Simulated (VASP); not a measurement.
Input of a VASP 6.6.1 run:

Contents of INCAR:

```
PREC = Accurate
ENCUT = 520
EDIFF = 1E-6
ISMEAR = 0
SIGMA = 0.1
LREAL = False
LASPH = True
NELM = 100
ALGO = Normal
ISIF = 2
LWAVE = False
LCHARG = False
GGA = PE
NBANDS = 33
```

The input KPOINTS:

```
Automatic mesh
0
Gamma
  4 4 4
```

POSCAR

```
ZrS2
1.0
   -3.2947442775      3.1253860624      3.0855807446
    3.2947442775     -3.1253860624      3.0855807446
    3.2947442775      3.1253860624     -3.0855807446
Zr S
2 4
Direct
    0.4197654723      0.1697654723      0.2500000000
    0.5802345277      0.8302345277      0.7500000000
    0.0000000000      0.7447976630      0.7447976630
    0.5000000000      0.7447976630      0.2447976630
    0.0000000000      0.2552023370      0.2552023370
    0.5000000000      0.2552023370      0.7552023370
```

Potentials or basis: VASP PAW PBE potentials, release 64 (Zr_sv, S).

Launch:

```sh
$ cat potpaw_PBE.64/Zr_sv/POTCAR potpaw_PBE.64/S/POTCAR > POTCAR
$ mpirun -np 1 vasp_std > vasp.out
```

Question: What does it give for the largest force?

Answer: 0.033 eV/Å.

Question: Estimate the band gap on the k mesh.

Answer: Zero (band 24 reaches 7.07 eV, above the bottom of band 25 at 6.32 eV).

Stress tensor (GPa, compression positive):
```
 0.31  0.00  0.00
 0.00 -0.29  0.00
 0.00  0.00  0.18
```

Run time: the PBE single point behind this (6 atoms in its input) took 81 s of wall time on one MPI rank of Intel Xeon Platinum 8259CL (Skylake/Cascade Lake). The host was shared, so the time is rough.
